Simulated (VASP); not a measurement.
# SrTi2O4: relaxation of cell and atoms with PBE

SrTi2O4:

```
CELL_PARAMETERS angstrom
2.95958 0.00000 0.00000
-1.47979 2.56308 0.00000
0.00000 0.00000 11.35800
ATOMIC_POSITIONS crystal
Sr 0.00000 0.00000 0.50000
Ti 0.00000 0.00000 0.24697
Ti 0.00000 0.00000 0.75303
O 0.33333 0.66667 0.37049
O 0.66667 0.33333 0.62951
O 0.66667 0.33333 0.87145
O 0.33333 0.66667 0.12855
```

The cell was generated, and may not be a known phase.

```json
{
 "Program": "VASP 6.6.1",
 "Task": "relaxation of cell and atoms",
 "Functional": "PBE",
 "Potentials or basis": "VASP PAW PBE potentials, release 64 (Sr_sv, Ti_sv, O_h)",
 "Cutoff": "1340 eV",
 "k mesh": "5 × 5 × 1",
 "Occupations": "gaussian, width 0.15 eV",
 "Spin": "collinear spin",
 "Starting moments": "[0.0, 1.0, 1.0, 0.0, 0.0, 0.0, 0.0] μB",
 "Dipole correction": "no",
 "Further INCAR settings": "ALGO = Normal; EDIFF = 1e-07; IBRION = 2; EDIFFG = -0.08; NSW = 36; ISIF = 3"
}
```

```json
{
  "Relaxed volume": "13.27 Å³/atom",
  "Relaxed cell": "a = 2.997 Å, b = 2.997 Å, c = 11.949 Å, α = 90.00°, β = 90.00°, γ = 120.00°",
  "Space group after relaxing (to 0.1 Å)": "P-3m1 (No. 164)",
  "Energy gained by relaxing": "467.4 meV/atom",
  "Ionic steps": "9",
  "Pressure after relaxing": "0.1 GPa",
  "Largest force after relaxing": "0.060 eV/Å",
  "Net moment": "1.51 μB per cell",
  "Site moments": "Sr +0.01; Ti +0.58; O -0.01, +0.01 (each value once) μB",
  "Valence electrons inside the program's atomic spheres": "Sr 8.32; Ti 10.22; O 3.35, 3.36 (each value once)"
}
```

Forces in eV/Å, atoms in the order of the input:
```
Sr   0.000  0.000  0.000
Ti   0.000  0.000  0.060
Ti   0.000  0.000 -0.060
O    0.000  0.000  0.004
O    0.000  0.000 -0.004
O    0.000  0.000  0.016
O    0.000  0.000 -0.016
```

Stress tensor (GPa, compression positive):
```
 0.44  0.00  0.00
 0.00  0.44  0.00
 0.00  0.00 -0.64
```

Step by step:
```
step  energy change (eV)  largest force (eV/Å)  pressure (GPa)  volume (Å³)
   1              0.0000                5.3789           10.01        86.16
   2             -3.0148                0.8383           -0.63        96.05
   3             -3.0683                0.5282           -0.54        94.82
   4             -3.1624                0.6460           -0.36        94.40
   5             -3.1890                0.9324            0.14        93.88
   6             -3.2382                0.5991           -0.67        93.71
   7             -3.2551                0.3373           -1.01        93.59
   8             -3.2569                0.2392           -1.11        93.53
   9             -3.2718                0.0597            0.08        92.92
```

Final structure:
```
Sr Ti O
1.0
     2.99652    0.00000    0.00000
    -1.49826    2.59506    0.00000
     0.00000    0.00000   11.94946
Sr Ti O
1 2 4
Cartesian
  0.0000 0.0000 5.9747
  0.0000 0.0000 2.7301
  0.0000 0.0000 9.2193
  0.0000 1.7300 4.1264
  1.4983 0.8650 7.8231
  1.4983 0.8650 10.2014
  0.0000 1.7300 1.7481
```

Levels at points of the mesh, in eV from the Fermi level:
Spin up:
```
           k point  band 28  band 29  band 30  band 31  band 32  band 33
(0.00, 0.00, 0.00)    -3.00     0.05     1.09     1.18     1.18     1.23
```
Spin down:
| k point | band 24 | band 25 | band 26 | band 27 | band 28 | band 29 | band 30 | band 31 | band 32 | band 33 |
| --- | --- | --- | --- | --- | --- | --- | --- | --- | --- | --- |
| (0.00, 0.00, 0.00) | -3.66 | -3.66 | -3.50 | -3.50 | -2.93 | 0.19 | 1.57 | 1.57 | 1.69 | 1.69 |

It took 34 min on 1 thread of AMD EPYC 9R45 96-Core Processor (Zen 5), with other jobs on the host, peak memory 0.65 GiB.

Caveat: the k points lie up to 0.53 Å⁻¹ apart in the final cell; a moment this small can come from the mesh or the smearing; semilocal functionals often make such compounds metallic where correlation or magnetic order opens a gap, which also shifts bond lengths; the relaxation stopped at a loose force limit of 0.08 eV/Å, so its end isn't a converged minimum.
